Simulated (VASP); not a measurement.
A run of VASP 6.6.1 is set up as follows.

File INCAR:

```
SYSTEM = MgH2
ALGO = Normal
EDIFF = 1E-6
ENCUT = 600
GGA = PS
GGA_COMPAT = .FALSE.
ISIF = 2
ISMEAR = 1
LASPH = .TRUE.
LCHARG = .TRUE.
LELF = .TRUE.
LREAL = .FALSE.
LVHAR = .TRUE.
LWAVE = .FALSE.
NBANDS = 9
NELM = 120
PREC = Accurate
SIGMA = 0.1
```

File KPOINTS:

```
k-points
0
G
  16 16 16
  0 0 0
```

Contents of POSCAR:

```
MgH2
1.0
    0.0000000000      2.2954678021      2.2954678021
    2.2954678021      0.0000000000      2.2954678021
    2.2954678021      2.2954678021      0.0000000000
Mg H
1 2
Direct
    0.0000000000      0.0000000000      0.0000000000
    0.7500000000      0.7500000000      0.7500000000
    0.2500000000      0.2500000000      0.2500000000
```

Potentials or basis: VASP PAW PBE potentials, release 64 (Mg, H).

The run is started by

```bash
$ cat potpaw_PBE.64/Mg/POTCAR potpaw_PBE.64/H/POTCAR > POTCAR
$ mpirun -np 1 vasp_std > vasp.out
```

(1) Estimate the band gap on the k mesh.

(2) Estimate the pressure.

## Answers

(1) zero (bands 2 and 3 overlap by 1.89 eV).

(2) 6.0 GPa.

Caveat: the cell stands under pressure; the PAW data sets were made with another functional, which shifts forces and pressure a little.

The PBEsol single point behind this (3 atoms in its input) took 29 s (wall time) on one MPI rank of Intel Xeon (Emerald Rapids). The host was shared with other jobs, which can slow a run.
